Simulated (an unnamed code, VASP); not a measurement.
YCl: VASP beside the unnamed code

```xyz
4
Lattice="1.8699 1.0796 9.1443 -1.8699 1.0796 9.1443 0.0000 -2.1591 9.1443" Properties=species:S:1:pos:R:3 pbc="T T T"
Y     0.0000    0.0000    5.9483
Y     0.0000    0.0000   21.4847
Cl    0.0000    0.0000   10.6522
Cl    0.0000    0.0000   16.7807
```

Change from the starting cell: volume scaled by 0.99, crystal datasets.

Alike in both runs: task electric field gradients; functional PBEsol; k mesh 8 × 8 × 8; occupations fermi-dirac, width 0.02 eV; no spin polarisation.

```csv
,VASP,unnamed code
version,VASP 6.6.1,unnamed code
potentials or method,"VASP PAW PBE potentials, release 64 (Y_sv, Cl), cutoff 520 eV","all-electron PAW with datasets made for the crystal, scalar-relativistic"
```

|  | VASP | unnamed code | unnamed code less VASP |
| --- | --- | --- | --- |
| pressure (GPa) | -0.3 | -0.2 | +0.06 |
| traceless stress, the component that is largest in VASP (GPa) | 1.72 | 1.67 | -0.044 |
| rms of the force components (eV/Å) | 0.044 | 0.046 | +0.0020 |
| size of Vzz on the site where it differs most (V/Å²) | 32.8 | 35.2 | +2.36 |

VASP's potentials were made for PBE, not for PBEsol. Atom by atom the forces differ by 0.006 eV/Å (rms over components). The unnamed code ran all-electron here, and VASP with PAW potentials.

Run times:

- unnamed code: 15 s of wall time on 1 thread of an Intel Xeon 6975P-C (Granite Rapids), started by `dft run input.yaml --threads 1 --pin off --max-ram 4096MiB --backend cpu --events-out ev --progress --plain --runs-dir out`.

Each time is that of a single run on a host shared with other jobs, which can slow it. A run may also have computed things that aren't shown. The unnamed code was a development build.
